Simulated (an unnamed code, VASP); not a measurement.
# Two plane-wave programs on Hf2I3

```xyz
5
Lattice="4.9451 0.0000 0.0000 -2.4725 4.2825 0.0000 0.0000 0.0000 7.6937" Properties=species:S:1:pos:R:3 pbc="T T T"
Hf    0.0000    2.8550    1.8850
Hf    2.4725    1.4275    5.8087
I     0.0000    0.0000    0.0000
I     0.0000    2.8550    4.9624
I     2.4725    1.4275    2.7313
```

Alike in both runs: task single point; functional PBE; k mesh 6 × 6 × 4; occupations gaussian, width 0.1 eV; no spin polarisation.

|  | VASP | unnamed code |
| --- | --- | --- |
| version | VASP 6.6.1 | unnamed code |
| potentials or method | VASP PAW PBE potentials, release 64 (Hf_pv, I) | scalar-relativistic, plane waves, PAW |
| plane-wave cutoff (eV) | 520 | 420 |
| valence electrons in the cell | 41 | 103 |

|  | VASP | unnamed code | unnamed code less VASP |
| --- | --- | --- | --- |
| gap on the k mesh at the Fermi level (eV) | none | none | - |
| pressure (GPa) | -4.0 | -3.8 | +0.21 |
| traceless stress, the component that is largest in VASP (GPa) | -0.72 | -0.75 | -0.031 |
| rms of the force components (eV/Å) | 0.194 | 0.204 | +0.0099 |

Atom by atom the forces differ by 0.010 eV/Å (rms over components). A gap of «none» marks a metal or a gap that the smearing closes. With one functional, cell and mesh, what is left measures potentials, basis and numerics. VASP's potentials hold 41 valence electrons a cell and the unnamed code's 103, so a difference there can come from the potentials and not from the codes.

Neither program's run includes spin-orbit coupling.

Run times:

|  | VASP | unnamed code |
| --- | --- | --- |
| wall time | not given | 6.9 s |
| run on | 1 core | 1 thread |
| processor | AMD EPYC 9R45 (Zen 5) | Intel Xeon 6975P-C (Granite Rapids) |
| launch command | `mpirun -np 1 vasp_std > vasp.out` | `dft run input.yaml --threads 1 --pin off --max-ram 2560MiB --backend cpu --events-out ev --progress --plain --runs-dir out` |

Each run was timed once on a shared host, so it is rough. A time includes anything else that the run computed. The unnamed code was a development build.
